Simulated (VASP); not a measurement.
# TiSi18N24 (a cell with a defect) in VASP: further runs

Runs on TiSi18N24 (a cell with a defect). Level: PBE. Tasks: single point.

All numbers are computed with VASP 6.6.1; they aren't measurements. Logs are shortened: lines on timing, memory, paths and dates and some standing lists are left out, and cuts for length are marked.

## (1) The cell of the first run

The cell holds a defect, 43 atoms: a = 7.663 Å, b = 7.663 Å, c = 8.778 Å, α = 90.00°, β = 90.00°, γ = 120.00°.

## (2) Single point, PBE

File INCAR:

```
ALGO = Normal ; EDIFF = 1E-6
ENCUT = 520 ; GGA = PE
GGA_COMPAT = False ; ISIF = 2
ISMEAR = -1 ; ISYM = -1
LASPH = True ; LCHARG = False
LREAL = Auto ; LWAVE = False
NBANDS = 129 ; NELECT = 202.0
NELM = 120 ; PREC = Accurate
SIGMA = 0.01
```

File KPOINTS:

```
explicit points
1
Reciprocal
  0.25000000   0.25000000   0.25000000 1
```

File POSCAR:

```
TiSi18N24
1.0
    7.6633883300      0.0000000000      0.0000000000
   -3.8316941700      6.6366889800      0.0000000000
    0.0000000000      0.0000000000      8.7784169900
Si N Ti
18 24 1
Direct
    0.2259647319      0.8245646310      0.2488821165
    0.4069261326      0.2318614003      0.0831769556
    0.8207199770      0.5898121807      0.0835262213
    0.1759181067      0.4066667894      0.2480471140
    0.5902481191      0.7662243952      0.2492355971
    0.7668241628      0.1717841537      0.0830891265
    0.2324271929      0.8266272559      0.5854042939
    0.4095071670      0.2375075892      0.4127187173
    0.8227288573      0.5879612578      0.4154222799
    0.1755479939      0.4179635370      0.5858909421
    0.5899572048      0.7611218509      0.5864577868
    0.7658905890      0.1714883737      0.4144181125
    0.2260777395      0.8248705064      0.9185027334
    0.4106185910      0.2358133709      0.7545808097
    0.8213130443      0.5896970631      0.7531919488
    0.1755631856      0.4064040078      0.9192699560
    0.5889002461      0.7644726181      0.9186181300
    0.7686637799      0.1713257926      0.7533289894
    0.3303632132      0.6680224150      0.2548280633
    0.6653375006      0.3296887961      0.0836073293
    0.9653062259      0.6639080140      0.2509007037
    0.2936409687      0.9697936756      0.0842905960
    0.6661462368      0.6970985101      0.0846044339
    0.3371998134      0.3082871604      0.2487777697
    0.0297108668      0.3274783565      0.0841338479
    0.6971408150      0.0273006616      0.2508434041
    0.3347068299      0.6728160704      0.5830422508
    0.6659532569      0.3291633835      0.4201463663
    0.9668898127      0.6772792900      0.5845993652
    0.2798457920      0.9722125023      0.4201326964
    0.6746994142      0.7032752347      0.4192628357
    0.3227755936      0.2960052830      0.5839051626
    0.0320862172      0.3160158637      0.4198083782
    0.7206962063      0.0267836869      0.5833053962
    0.3293825343      0.6674471281      0.9149536880
    0.6672230411      0.3288796577      0.7466809799
    0.9651186308      0.6655499472      0.9172121818
    0.2874966389      0.9721538887      0.7492606022
    0.6602712980      0.6891031076      0.7515454105
    0.3345362168      0.3049966642      0.9178061385
    0.0320384745      0.3220168983      0.7496652309
    0.6979471269      0.0262303990      0.9166412360
    0.0268220843      0.0295501267      0.5485238404
```

Potentials or basis: VASP PAW PBE potentials, release 64 (Si, N, Ti_sv).

Run with:

```
$ cat potpaw_PBE.64/Si/POTCAR potpaw_PBE.64/N/POTCAR potpaw_PBE.64/Ti_sv/POTCAR > POTCAR
$ mpirun -np 1 vasp_std > vasp.out
```

OUTCAR:

```text
EDIFF = 1E-6
   ENCUT = 520
   GGA = PE
   ISIF = 2
   ISMEAR = -1
   ISYM = -1
   LASPH = True
   LREAL = Auto
   NELECT = 202.0
   NELM = 120
   PREC = Accurate

 ion  position               nearest neighbor table
   1  0.226  0.825  0.249-  22 1.74  19 1.74  21 1.75  30 1.80  13 2.90   7 2.95   4 3.03   5 3.04
                             9 3.06   3 3.07   2 3.07   8 3.10
   2  0.407  0.232  0.083-  20 1.73  40 1.74  22 1.74  24 1.75  14 2.88   8 2.89   3 2.98   6 3.01
                            16 3.06   4 3.07  13 3.07   1 3.07
   3  0.821  0.590  0.084-  20 1.74  37 1.75  23 1.75  21 1.75  15 2.90   9 2.91   2 2.98   6 3.02
                            13 3.07   1 3.07  17 3.07   5 3.07
   4  0.176  0.407  0.248-  25 1.74  24 1.74  19 1.75  33 1.79  16 2.89  10 2.97   5 2.99   1 3.03
                             8 3.05   2 3.07   6 3.09  12 3.10
   5  0.590  0.766  0.249-  23 1.74  26 1.74  19 1.74  31 1.79  17 2.90  11 2.96   4 2.99   1 3.04
                            12 3.06   6 3.07   3 3.07   9 3.10
   6  0.767  0.172  0.083-  20 1.74  42 1.75  25 1.75  26 1.76  18 2.89  12 2.91   2 3.01   3 3.02
                             5 3.07  17 3.07  16 3.08   4 3.09
   7  0.232  0.827  0.585-  27 1.71  38 1.74  30 1.75  29 1.77  43 2.73  13 2.92  10 2.94   1 2.95
                            11 3.02  14 3.10  15 3.11   9 3.11   8 3.13
   8  0.410  0.238  0.413-  24 1.72  28 1.73  30 1.76  32 1.79  43 2.81   2 2.89   9 2.96  14 3.00
                            12 3.02   4 3.05   1 3.10   7 3.13
   9  0.823  0.588  0.415-  21 1.73  28 1.73  31 1.75  29 1.77   3 2.91   8 2.96  15 2.97  12 3.00
                             1 3.06  11 3.09   5 3.10   7 3.11
  10  0.176  0.418  0.586-  27 1.71  41 1.73  33 1.76  32 1.79  43 2.62  16 2.93   7 2.94  11 2.94
                             4 2.97  18 3.09  12 3.12  14 3.15
  11  0.590  0.761  0.586-  27 1.72  39 1.73  31 1.75  34 1.76  17 2.92  10 2.94  43 2.94   5 2.96
                             7 3.02  15 3.06   9 3.09  18 3.10  12 3.12
  12  0.766  0.171  0.414-  28 1.72  26 1.73  33 1.77  34 1.78   6 2.91  43 2.96  18 2.98   9 3.00
                             8 3.02   5 3.06   4 3.10  11 3.12  10 3.12
  13  0.226  0.825  0.919-  35 1.74  22 1.74  37 1.75  38 1.78   1 2.90   7 2.92  16 3.03  17 3.04
                            15 3.06   3 3.07   2 3.07  14 3.09
  14  0.411  0.236  0.755-  36 1.73  40 1.73  38 1.75  32 1.79   2 2.88  15 2.95   8 3.00  18 3.02
                            16 3.07  13 3.09   7 3.10  10 3.15
  15  0.821  0.590  0.753-  37 1.73  36 1.74  39 1.74  29 1.77   3 2.90  14 2.95   9 2.97  18 3.02
                            11 3.06  13 3.06  17 3.08   7 3.11
  16  0.176  0.406  0.919-  25 1.74  35 1.74  40 1.74  41 1.77   4 2.89  10 2.93  17 2.98  13 3.03
                             2 3.06  14 3.07  18 3.08   6 3.08
  17  0.589  0.764  0.919-  35 1.74  23 1.75  42 1.75  39 1.76   5 2.90  11 2.92  16 2.98  13 3.04
                             3 3.07  18 3.07   6 3.07  15 3.08
  18  0.769  0.171  0.753-  42 1.73  36 1.73  41 1.75  34 1.78   6 2.89  12 2.98  14 3.02  15 3.02
                            17 3.07  16 3.08  10 3.09  11 3.10
  19  0.330  0.668  0.255-   5 1.74   1 1.74   4 1.75
  20  0.665  0.330  0.084-   2 1.73   6 1.74   3 1.74
  21  0.965  0.664  0.251-   9 1.73   1 1.75   3 1.75
  22  0.294  0.970  0.084-   1 1.74   2 1.74  13 1.74
  23  0.666  0.697  0.085-   5 1.74  17 1.75   3 1.75
  24  0.337  0.308  0.249-   8 1.72   4 1.74   2 1.75
  25  0.030  0.327  0.084-   4 1.74  16 1.74   6 1.75
  26  0.697  0.027  0.251-  12 1.73   5 1.74   6 1.76
  27  0.335  0.673  0.583-  10 1.71   7 1.71  11 1.72
  28  0.666  0.329  0.420-  12 1.72   8 1.73   9 1.73
  29  0.967  0.677  0.585-   7 1.77  15 1.77   9 1.77
  30  0.280  0.972  0.420-   7 1.75   8 1.76   1 1.80
  31  0.675  0.703  0.419-  11 1.75   9 1.75   5 1.79
  32  0.323  0.296  0.584-   8 1.79  10 1.79  14 1.79  43 2.19
  33  0.032  0.316  0.420-  10 1.76  12 1.77   4 1.79
  34  0.721  0.027  0.583-  11 1.76  12 1.78  18 1.78
  35  0.329  0.667  0.915-  17 1.74  16 1.74  13 1.74
  36  0.667  0.329  0.747-  14 1.73  18 1.73  15 1.74
  37  0.965  0.666  0.917-  15 1.73  13 1.75   3 1.75
  38  0.287  0.972  0.749-   7 1.74  14 1.75  13 1.78
  39  0.660  0.689  0.752-  11 1.73  15 1.74  17 1.76
  40  0.335  0.305  0.918-  14 1.73  16 1.74   2 1.74
  41  0.032  0.322  0.750-  10 1.73  18 1.75  16 1.77
  42  0.698  0.026  0.917-  18 1.73  17 1.75   6 1.75
  43  0.027  0.030  0.549-  32 2.19  10 2.62   7 2.73   8 2.81  11 2.94  12 2.96

IMPORTANT INFORMATION: All symmetrisations will be switched off!
NOSYMM: (Re-)initialisation of all symmetry stuff for point group C_1.

----------------------------------------------------------------------------------------

                                     Primitive cell

  volume of cell :     446.4661

  direct lattice vectors                    reciprocal lattice vectors
[... 48 lines left out ...]
   NGXF,Y,Z  is equivalent  to a cutoff of  26.03, 26.03, 26.51 a.u.
 SYSTEM =  unknown system
   PREC   = accura    normal or accurate (medium, high low for compatibility)
   ISTART =      0    job   : 0-new  1-cont  2-samecut
   ICHARG =      2    charge: 1-file 2-atom 10-const
   ISPIN  =      1    spin polarized calculation?
   LNONCOLLINEAR =      F non collinear calculations
   LSORBIT =      F    spin-orbit coupling
   LASPH  =      T    aspherical Exc in radial PAW
   ENCUT  =  520.0 eV  38.22 Ry    6.18 a.u.  14.25 14.25 16.32*2*pi/ulx,y,z
   NELM   =    120;   NELMIN=  2; NELMDL= -5     # of ELM steps
   EDIFF  = 0.1E-05   stopping-criterion for ELM
   LREAL  =      T    real-space projection
   EDIFFG = 0.1E-04   stopping-criterion for IOM
   NSW    =      0    number of steps for IOM
   IBRION =     -1    ionic relax: 0-MD 1-quasi-New 2-CG
   NFREE  =      0    steps in history (QN), initial steepest desc. (CG)
   ISIF   =      2    stress and relaxation
   ISYM   =     -1    0-nonsym 1-usesym 2-fastsym
   POTIM  = 0.5000    time-step for ionic-motion
   TEBEG  =    0.0;   TEEND  =   0.0 temperature during run
   PSTRESS=    0.0 pullay stress
   NELECT =     202.0000    total number of electrons
   NUPDOWN=      -1.0000    fix difference up-down
   EMIN   =  10.00;   EMAX   =-10.00  energy-range for DOS
   EFERMI =   0.00;   METHOD = LEGACY
   ISMEAR =    -1;   SIGMA  =   0.01  broadening in eV -4-tet -1-fermi 0-gaus
   EFERMI_NEDOS =   21; number of points for ismear=-14 and -15
   IALGO  =     38    algorithm
   IMIX   =      4    mixing-type and parameters
     AMIX     =   0.40;   BMIX     =  1.00
     AMIX_MAG =   1.60;   BMIX_MAG =  1.00
  volume/ion in A,a.u.               =      10.38        70.07
  Fermi-wavevector in a.u.,A,eV,Ry     =   1.256789  2.374987 21.490663  1.579519
  Thomas-Fermi vector in A             =   2.390480
   LORBIT       =      0    0 simple, 1 ext, 2 COOP (PROOUT), +10 PAW based schemes
   GGA     = PE    functional components
   LHFCALC =     F    Hartree Fock is set to
   AEXX    =    0.0000 exact exchange contribution
   IVDW    =     0    specifies the selected vdW correction
   LEPSILON=     F    determine dielectric tensor
   LRPA    =     F    only Hartree local field effects (RPA)
 non-spin polarized calculation
  energy-cutoff  :      520.00
  volume of cell :      446.47
 maximum number of plane-waves:     12026
 NGX is ok and might be reduce to    56
   NGX = 29   NGY = 29   NGZ = 33

 number of electron     202.0000007 magnetization

 Free energy of the ion-electron system (eV)
  ---------------------------------------------------
  ext. energy  EPLUGINS =         0.00000000
  ---------------------------------------------------
  free energy    TOTEN  =      -365.86989883 eV

  energy without entropy =     -365.84984056  energy(sigma->0) =     -365.85986970

 E-fermi :   9.2822     XC(G=0): -10.9181

 val. band max:        9.2683501002   @ k =   0.2500   0.2500   0.2500
 cond. band min:       9.2959808797   @ k =   0.2500   0.2500   0.2500
 fundamental gap:      0.0276307795
 Fermi energy:         9.2821654896

 k-point     1 :       0.2500    0.2500    0.2500
  band No.  band energies     occupation
      1     -48.6514      2.00000
      2     -25.3930      2.00000
      3     -24.8879      2.00000
      4     -24.6726      2.00000
      5     -10.6871      2.00000
      6     -10.2255      2.00000
[... 105 lines left out ...]
    112      12.5031      0.00000
    113      12.5741      0.00000
 [bands above 113 left out]

------------------------ aborting loop because EDIFF is reached ----------------------------------------

  FORCE on cell =-STRESS in cart. coord.  units (eV):
  Direction    XX          YY          ZZ          XY          YZ          ZX
  --------------------------------------------------------------------------------------
  -------------------------------------------------------------------------------------
  Total      -19.0428637    -16.5666488    -19.5171933      3.4430914     -0.7983835     -0.2314279
  in kB      -68.3367525    -59.4506684    -70.0389198     12.3557932     -2.8650595     -0.8304966
  external PRESSURE =     -65.9421136 kB  Pullay stress =       0.0000000 kB

 VOLUME and BASIS-vectors are now :
 -----------------------------------------------------------------------------
  energy-cutoff  :      520.00
  volume of cell :      446.47
      direct lattice vectors                 reciprocal lattice vectors
     7.663388330  0.000000000  0.000000000     0.130490582  0.075338772  0.000000000
    -3.831694170  6.636688980  0.000000000     0.000000000  0.150677545  0.000000000
     0.000000000  0.000000000  8.778416990     0.000000000  0.000000000  0.113915755

 POSITION                                       TOTAL-FORCE (eV/Angst)
 -----------------------------------------------------------------------------------
     -1.42782      5.47238      2.18479         0.015615     -0.006035      0.013626
      2.23001      1.53879      0.73016         0.000613     -0.006175     -0.001116
      4.02952      3.91440      0.73323         0.003246      0.006577      0.003317
     -0.21009      2.69892      2.17746         0.000622      0.002760      0.017598
      1.58736      5.08519      2.18789         0.002271      0.031290      0.008539
      5.21825      1.14008      0.72939         0.005443      0.010143      0.001894
[... 35 lines left out ...]
      5.24813      0.17408      8.04666         0.018683     -0.007036      0.014337
      0.09232      0.19612      4.81517        -0.223268     -0.229010     -0.892890
 -----------------------------------------------------------------------------------
    total drift:                               -0.001949     -0.003566     -0.003407

  FREE ENERGIE OF THE ION-ELECTRON SYSTEM (eV)
  ---------------------------------------------------
  free  energy   TOTEN  =      -365.8698988350 eV

  energy  without entropy=     -365.8498405551  energy(sigma->0) =     -365.85986970
```

It took 8.6 min on 1 thread of Intel Xeon 8259CL, shared host; peak memory 0.56 GiB.

What came out:

| Item | Value |
| --- | --- |
| Free energy | -365.8699 eV |
| Largest force | 0.948 eV/Å |

Forces on the atoms (eV/Å):
```
Si   0.016 -0.006  0.014
Si   0.001 -0.006 -0.001
Si   0.003  0.007  0.003
Si   0.001  0.003  0.018
Si   0.002  0.031  0.009
Si   0.005  0.010  0.002
Si   0.049 -0.025  0.060
Si  -0.024 -0.002  0.048
Si   0.027  0.001  0.023
Si   0.077 -0.083  0.050
Si  -0.005  0.027  0.060
Si  -0.042  0.022  0.016
Si   0.029  0.002  0.012
Si   0.001 -0.044 -0.026
Si  -0.009  0.014  0.024
Si  -0.003  0.002  0.006
Si  -0.007  0.003  0.020
Si  -0.008  0.028  0.009
N    0.020  0.001  0.029
N   -0.003  0.009  0.008
N    0.006  0.008  0.015
N    0.007  0.008  0.031
N    0.012  0.004  0.024
N    0.002  0.003  0.016
N   -0.003  0.002  0.023
N    0.002  0.013  0.012
N    0.022 -0.035 -0.011
N   -0.030  0.025 -0.006
N    0.006  0.057  0.028
N   -0.024 -0.015  0.017
N    0.103  0.180  0.044
N    0.017 -0.035  0.013
N    0.002 -0.028  0.018
N   -0.098  0.024  0.018
N    0.013 -0.010  0.039
N   -0.005  0.027  0.010
N   -0.002  0.031  0.021
N    0.154 -0.017  0.072
N   -0.016 -0.030  0.052
N   -0.023 -0.039 -0.005
N   -0.067  0.069  0.064
N    0.019 -0.007  0.014
Ti  -0.223 -0.229 -0.893
```

Caveat: the cell carries a net charge on a neutralising background, which shifts energy and pressure; the cell is charged against a uniform background, so pressure and absolute levels hang on convention.

## (3) Single point, PBE

File INCAR:

```
SYSTEM = TiSi18N24
PREC = Accurate
ENCUT = 520
EDIFF = 1E-6
ISMEAR = -1
SIGMA = 0.01
LREAL = Auto
LASPH = .TRUE.
NELM = 120
ALGO = Normal
ISIF = 2
LWAVE = .FALSE.
LCHARG = .FALSE.
GGA = PE
NBANDS = 129
NELECT = 202.0
GGA_COMPAT = .FALSE.
ISYM = -1
```

KPOINTS is that of step 2.

File POSCAR:

```
TiSi18N24
1.0
    7.6633883300      0.0000000000      0.0000000000
   -3.8316941700      6.6366889800      0.0000000000
    0.0000000000      0.0000000000      8.7784169900
Si N Ti
18 24 1
Direct
    0.2269639515      0.8242878364      0.2486493866
    0.4066017668      0.2316135357      0.0826125030
    0.8212687217      0.5901964085      0.0831243265
    0.1760479608      0.4070624687      0.2481185392
    0.5908743799      0.7671911424      0.2490453578
    0.7671577190      0.1725227751      0.0827546699
    0.2336849904      0.8271395596      0.5867569296
    0.4102958581      0.2376323502      0.4134598532
    0.8241253500      0.5890265480      0.4151624381
    0.1753153804      0.4141676683      0.5869170952
    0.5900011021      0.7623352571      0.5871404840
    0.7651466831      0.1718704920      0.4145606211
    0.2276808469      0.8248583016      0.9187391086
    0.4086516611      0.2335471806      0.7536219808
    0.8215331170      0.5900915369      0.7533936936
    0.1752569181      0.4068353976      0.9190762992
    0.5895841566      0.7653795462      0.9189429039
    0.7689455705      0.1730789259      0.7533862891
    0.3311630261      0.6678622448      0.2550943983
    0.6652792844      0.3301979355      0.0833340454
    0.9661290228      0.6641075110      0.2504451546
    0.2944175074      0.9697915662      0.0845993077
    0.6667005748      0.6974756560      0.0849235119
    0.3360957040      0.3069075568      0.2492883401
    0.0299275500      0.3280443014      0.0845048715
    0.6972420890      0.0280557068      0.2506224075
    0.3338952682      0.6707252688      0.5823703756
    0.6665072261      0.3305918066      0.4197585970
    0.9678132149      0.6812695327      0.5840194201
    0.2794322568      0.9717633325      0.4194104705
    0.6798804832      0.7091377966      0.4195151591
    0.3198621167      0.2918441720      0.5829166017
    0.0315300832      0.3148268672      0.4194980717
    0.7185881131      0.0279833816      0.5834649921
    0.3304120723      0.6673317091      0.9160518359
    0.6666313591      0.3300391214      0.7462983369
    0.9660036633      0.6668528559      0.9171658181
    0.2932599716      0.9713272717      0.7509455301
    0.6622519427      0.6915136469      0.7518992328
    0.3328660123      0.3034627668      0.9170787864
    0.0313194313      0.3276469647      0.7509640984
    0.6991579419      0.0270796176      0.9166623104
    0.0115762680      0.0125264270      0.5229800550
```

Potentials or basis: VASP PAW PBE potentials, release 64 (Si, N, Ti_sv).

Run with:

```
$ cat potpaw_PBE.64/Si/POTCAR potpaw_PBE.64/N/POTCAR potpaw_PBE.64/Ti_sv/POTCAR > POTCAR
$ mpirun -np 1 vasp_std > vasp.out
```

It took 11 min on 1 thread of Intel Xeon 8259CL, shared host; peak memory 0.56 GiB.

The run converged. Its results:

```
Free energy   : -366.2203 eV
Largest force : 0.969 eV/Å
```

Forces on the atoms (eV/Å):
```
Si   0.031 -0.007  0.013
Si  -0.005 -0.011  0.002
Si   0.008  0.009  0.005
Si   0.001  0.008  0.025
Si   0.003  0.031  0.013
Si   0.002  0.021  0.010
Si   0.022  0.012  0.062
Si   0.023 -0.002  0.047
Si   0.021  0.030  0.010
Si   0.059 -0.100  0.046
Si  -0.025  0.035  0.036
Si  -0.020  0.014  0.025
Si   0.045 -0.001  0.024
Si  -0.026 -0.064 -0.020
Si  -0.003  0.008  0.024
Si  -0.013  0.009  0.008
Si   0.005  0.029  0.027
Si  -0.014  0.047  0.016
N    0.026 -0.005  0.028
N   -0.009  0.014  0.010
N    0.019  0.007  0.001
N    0.021  0.007  0.027
N    0.018  0.008  0.027
N   -0.013 -0.039  0.034
N   -0.005  0.009  0.029
N   -0.006  0.017  0.008
N    0.005 -0.052 -0.003
N   -0.005  0.037  0.004
N   -0.029  0.094 -0.002
N    0.006 -0.012 -0.011
N    0.065  0.146  0.026
N   -0.018 -0.097 -0.014
N   -0.003 -0.022  0.006
N   -0.090  0.028  0.027
N    0.033 -0.004  0.056
N   -0.034  0.029  0.005
N    0.008  0.036  0.017
N    0.186 -0.019  0.080
N    0.028  0.064  0.031
N   -0.032 -0.037 -0.004
N   -0.108  0.145  0.065
N    0.025  0.014  0.020
Ti  -0.202 -0.436 -0.841
```

Levels at points of the mesh, in eV from the Fermi level:
```
           k point  band 99  band 100  band 101  band 102  band 103  band 104
(0.25, 0.25, 0.25)    -2.49     -2.37     -0.01      0.01      0.32      1.52
```

Caveat: the cell carries a net charge on a neutralising background, which shifts energy and pressure; the cell is charged against a uniform background, so pressure and absolute levels hang on convention.
